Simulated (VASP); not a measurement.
Ni:

```
Ni
1.0
     2.49176    0.00000    0.00000
    -1.24588    2.15792    0.00000
     0.00000    0.00000    4.06904
Ni
2
Direct
  0.33333 0.66667 0.25000
  0.66667 0.33333 0.75000
```

```yaml
Program: VASP 6.6.1
Task: relaxation of cell and atoms
Functional: revPBE
Potentials_or_basis: VASP PAW PBE potentials, release 64 (Ni)
Cutoff: 600 eV
k_mesh: 14 × 14 × 8
Occupations: fermi-dirac, width 0.1 eV
Spin: no spin polarisation
```

At the start: pressure 3.3 GPa; volume 10.94 Å³/atom.

Task: How do energy, volume and symmetry change on relaxing?

Result: Over 6 steps the energy falls by 2.1 meV/atom and the volume is 11.13 Å³/atom (+1.7 %); space group P6_3/mmc (No. 194, to 0.05 Å).

The path:
```csv
step,energy change (eV),largest force (eV/Å),pressure (GPa),volume (Å³)
1,0.0000,0.0000,3.32,21.88
2,-0.0010,0.0000,-2.74,22.61
3,-0.0040,0.0000,-0.05,22.26
4,-0.0040,0.0000,-0.09,22.27
5,-0.0041,0.0000,-0.03,22.26
6,-0.0041,0.0000,0.01,22.26
```

Final structure:
```yaml
crystal:
  lattice:
    - [2.50082, 0.00000, 0.00000]
    - [-1.25041, 2.16577, 0.00000]
    - [0.00000, 0.00000, 4.10983]
  atoms:
    - { symbol: Ni, position: [0.33333, 0.66667, 0.25000] }
    - { symbol: Ni, position: [0.66667, 0.33333, 0.75000] }
```

Caveat: the PAW data sets were made with another functional, which shifts forces and pressure a little; the run has no spin polarisation.

The revPBE cell relaxation behind this (2 atoms in its input) needed 1.8 min on one MPI rank of AMD EPYC 9R45 (Zen 5). Launch command: `mpirun -np 1 vasp_std > vasp.out`. The host was shared with other jobs, which can slow a run.
